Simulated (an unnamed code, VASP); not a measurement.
# Fe: VASP beside the unnamed code

INCAR

```
AGGAC = 1.0 ; AGGAX = 1.0
ALDAC = 0.0 ; ALDAX = 1.0
ALGO = Normal ; EDIFF = 1E-6
ENCUT = 520 ; GGA = B5
ISIF = 2 ; ISMEAR = -1
ISPIN = 2 ; LASPH = True
LCHARG = False ; LMAXMIX = 4
LORBIT = 11 ; LREAL = False
LWAVE = False ; MAGMOM = 2.612 2.481 2.481
NBANDS = 23 ; NELM = 150
PREC = Accurate ; SIGMA = 0.05
```

File KPOINTS:

```
k-points
0
Gamma
  10 10 15
```

Contents of POSCAR:

```
Fe
1.0
    4.2476413330      0.0000000000      0.0000000000
   -2.1238206665      3.6785653005      0.0000000000
    0.0000000000      0.0000000000      2.4101010338
Fe
3
Direct
    1.0000000000      0.0000000000      0.0000000000
    0.3333333333      0.6666666667      0.5000000000
    0.6666666667      0.3333333333      0.5000000000
```

Input for the unnamed code:

```yaml
crystal:
  lattice:
    - [4.247641333, 0.0, 0.0]
    - [-2.1238206665, 3.6785653005, 0.0]
    - [0.0, 0.0, 2.4101010338]
  atoms:
    - { symbol: Fe, position: [1.0, 0.0, 0.0], spin: 2.612 }
    - { symbol: Fe, position: [0.3333333333, 0.6666666667, 0.5], spin: 2.481 }
    - { symbol: Fe, position: [0.6666666667, 0.3333333333, 0.5], spin: 2.481 }
hamiltonian:
  xc: blyp
  pseudopotentials:
    kind: paw
    paw:
      Fe: "pseudopotentials/Fe.paw"
basis:
  ecutwfc: 420
  fft_grid_basis: typed
kpoints:
  mp_grid: { grid: [10, 10, 15], shift: [0, 0, 0] }
magnetization:
  spin_polarized: true
scf:
  occupations: { method: fermi_dirac, width: 0.05 }
  lower_state_search: "off"
output:
  stress: true
```

Alike in both runs: task single point; functional BLYP; k mesh 10 × 10 × 15; occupations fermi-dirac, width 0.05 eV; collinear spin.

|  | VASP | unnamed code |
| --- | --- | --- |
| version | VASP 6.6.1 | unnamed code |
| potentials or method | VASP PAW PBE potentials, release 64 (Fe) | plane waves (420 eV) with PAW, scalar-relativistic |
| plane-wave cutoff (eV) | 520 | 420 |
| valence electrons in the cell | 24 | 48 |

```tsv
	VASP	unnamed code	unnamed code less VASP
pressure (GPa)	-0.1	-0.2	-0.11
traceless stress, the component that is largest in VASP (GPa)	-0.48	-0.38	+0.100
net moment per atom (μB)	2.51	2.51	-0.001
size of the moment on the site where the two differ most (μB)	2.58	2.60	+0.023
```

VASP's potentials were made for PBE, not for BLYP. Site moments also hang on the region over which each program counts them. VASP's potentials hold 24 valence electrons a cell and the unnamed code's 48, so a difference there can come from the potentials and not from the codes.

How long it took:

|  | VASP | unnamed code |
| --- | --- | --- |
| wall time | not given | 19 s |
| run on | 1 core | 2 threads |
| processor | Intel Xeon 8259CL | Arm Neoverse V1 |
| launch command | `mpirun -np 1 vasp_std > vasp.out` | not recorded |

Each time is that of a single run on a shared host, so it is rough. A run may also have computed things that aren't shown. The unnamed code was a development build.
